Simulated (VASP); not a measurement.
Runs of VASP 6.6.1 on MgSe. The structure is that of space group I4/mmm (No. 139), or close to it. The cells are those of the table. 

```tsv
cell	gap on the mesh (eV)	pressure (GPa)
a = 3.809, b = 3.809, c = 3.951 Å, angles 58.8, 58.8, 62.5°, 2 atoms	(a)	-1.5
a = 3.809, b = 3.809, c = 3.662 Å, angles 61.3, 61.3, 57.5°, 2 atoms	1.48	4.0
a = 3.759, b = 3.759, c = 3.854 Å, angles 59.2, 59.2, 61.7°, 2 atoms	1.50	1.4
a = 3.905, b = 3.905, c = 3.758 Å, angles 61.2, 61.2, 57.5°, 2 atoms	1.38	(b)
```

Alike in all rows: task single point; level LDA; potentials or basis VASP PAW LDA potentials, release 64 (Mg, Se); no spin polarisation; k mesh 8 × 8 × 8; cutoff (eV) 600; smearing gaussian 0.05 eV.

**Question.** Fill in the values left out.

**Answer.** (a) 1.36; (b) -1.6.

Caveats: the cell stands under pressure (at least some runs).

A k mesh can miss the band edges, and the runs leave out spin-orbit coupling on Se.

Time and hardware: 4 timed runs behind this (LDA single point; inputs of 2 atoms) needed 39 to 49 s of wall time each, on one MPI rank of Intel Xeon 8259CL. Launch command: `mpirun -np 1 vasp_std > vasp.out`. The hosts were shared, so the times are rough.
